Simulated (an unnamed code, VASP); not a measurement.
# BN: VASP beside the unnamed code

```
CELL_PARAMETERS angstrom
2.33156 0.00000 0.00000
-1.16578 2.01919 0.00000
0.00000 0.00000 6.86597
ATOMIC_POSITIONS crystal
B 0.33333 0.66667 0.25000
B 0.66667 0.33333 0.75000
N 0.33333 0.66667 0.75000
N 0.66667 0.33333 0.25000
```

Alike in both runs: task single point; functional LDA; k mesh 12 × 12 × 4; occupations gaussian, width 0.05 eV; no spin polarisation.

|  | VASP | unnamed code |
| --- | --- | --- |
| version | VASP 6.6.1 | unnamed code |
| potentials or method | VASP PAW LDA potentials, release 64 (B, N), cutoff 520 eV | scalar-relativistic, plane waves, PAW |
| valence electrons in the cell | 16 | 16 |

VASP gave:

```
gap on the k mesh at the Fermi level (eV) : 4.44
least direct gap on the mesh (eV)         : 5.02
```

**Question.** What did the unnamed code give for the same quantities?

**Answer.** gap on the k mesh at the Fermi level (eV): 4.45; least direct gap on the mesh (eV): 5.03.

LDA's correlation is that of Perdew and Zunger in VASP and of Perdew and Wang (1992) in the unnamed code.

How long it took:

|  | VASP | unnamed code |
| --- | --- | --- |
| wall time | not given | 1 s |
| run on | 1 core | 1 thread |
| processor | AMD EPYC 9R45 (Zen 5) | Intel Xeon 6975P-C (Granite Rapids) |
| launch command | `mpirun -np 1 vasp_std > vasp.out` | `dft run input.yaml --threads 1 --pin off --max-ram 2048MiB --backend cpu --events-out ev --progress --plain --runs-dir out` |

Each run was timed once on a shared host, so it is rough. A time includes anything else that the run computed. The unnamed code was a development build.
